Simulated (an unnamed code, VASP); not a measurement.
## ZnS: VASP beside the unnamed code

```
Zn S
1.0
    -3.81100    0.00000    0.00000
    -1.90550   -3.30042    0.00000
    -0.95294   -0.55018   12.46800
Zn S
4 4
Direct
  0.22435 0.22435 0.65375
  0.30770 0.30770 0.15375
  0.51601 0.51601 0.90375
  0.59936 0.59936 0.40375
  0.19226 0.19226 0.84625
  0.27561 0.27561 0.34625
  0.65062 0.65062 0.09625
  0.56727 0.56727 0.59625
```

Alike in both runs: task single point; functional r2SCAN; k mesh 7 × 7 × 2; occupations gaussian, width 0.05 eV; no spin polarisation.

```csv
,VASP,unnamed code
version,VASP 6.6.1,unnamed code
potentials or method,"VASP PAW PBE potentials, release 64 (Zn, S)","scalar-relativistic, plane waves, PAW"
plane-wave cutoff (eV),520,500
valence electrons in the cell,72,72
```

|  | VASP | unnamed code | unnamed code less VASP |
| --- | --- | --- | --- |
| gap on the k mesh at the Fermi level (eV) | 2.51 | 2.50 | -0.007 |
| least direct gap on the mesh (eV) | 2.51 | 2.50 | -0.007 |
| pressure (GPa) | -0.2 | -0.3 | -0.04 |
| traceless stress, the component that is largest in VASP (GPa) | 1.37 | 1.37 | -0.001 |
| rms of the force components (eV/Å) | 0.228 | 0.227 | -0.0013 |

VASP's potentials were made for PBE, not for r2SCAN. Atom by atom the forces differ by 0.009 eV/Å (rms over components). The functional is the same, so the differences come from potentials, cutoffs and numerics.

How long it took:

|  | VASP | unnamed code |
| --- | --- | --- |
| wall time | not given | 31 s |
| run on | 1 core | 2 threads |
| processor | Intel Xeon 8259CL | Intel Xeon Platinum 8259CL (Skylake/Cascade Lake) |
| launch command | `mpirun -np 1 vasp_std > vasp.out` | `dft run input.yaml --threads 2 --pin off --max-ram 5120MiB --backend cpu --events-out ev --progress --plain --runs-dir out` |

Each run was timed once on a shared host, so it is rough. A run may also have computed things that aren't shown. The unnamed code was a development build.
